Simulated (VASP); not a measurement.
A run of VASP 6.6.1:

Contents of POSCAR:

```
Zn
1.0
    2.5955803708      0.0000000000      0.0000000000
   -1.2977901854      2.2478385387      0.0000000000
    0.0000000000      0.0000000000     16.0000000000
Zn
1
Direct
    0.0000000000      0.0000000000      0.5000000000
```

INCAR.step1

```
ALGO = Normal
DIPOL = 0.5 0.5 0.500
EDIFF = 1E-5
ENCUT = 440
GGA = PE
GGA_COMPAT = F
IDIPOL = 3
ISMEAR = -1
LASPH = T
LCHARG = F
LDIPOL = T
LREAL = F
LWAVE = T
NBANDS = 12
NELM = 120
NELMDL = -8
PREC = Accurate
SIGMA = 0.08
```

Contents of INCAR.step2:

```
ALGO = Normal
DIPOL = 0.5 0.5 0.500
EDIFF = 1E-6
ENCUT = 440
GGA_COMPAT = F
IDIPOL = 3
ISIF = 2
ISMEAR = -1
ISTART = 1
LASPH = T
LCHARG = F
LDIPOL = T
LMIXTAU = T
LREAL = F
LWAVE = F
METAGGA = R2SCAN
NBANDS = 12
NELM = 120
PREC = Accurate
SIGMA = 0.08
```

KPOINTS

```
k-points
0
Gamma
  16 16 1
```

Potentials or basis: VASP PAW PBE potentials, release 64 (Zn).

Launch:

```console
$ cat potpaw_PBE.64/Zn/POTCAR > POTCAR
$ cp INCAR.step1 INCAR
$ mpirun -np 1 vasp_std > vasp.out
$ cp INCAR.step2 INCAR
$ mpirun -np 1 vasp_std > vasp.out
```

Hardware: 1 thread of Intel Xeon 8481C (shared host).

Task: Estimate the wall time of this run.

Result: Run time: 97 s on 1 thread of Intel Xeon 8481C, with other jobs on the host, peak memory 0.19 GiB. Counts: k points 30.
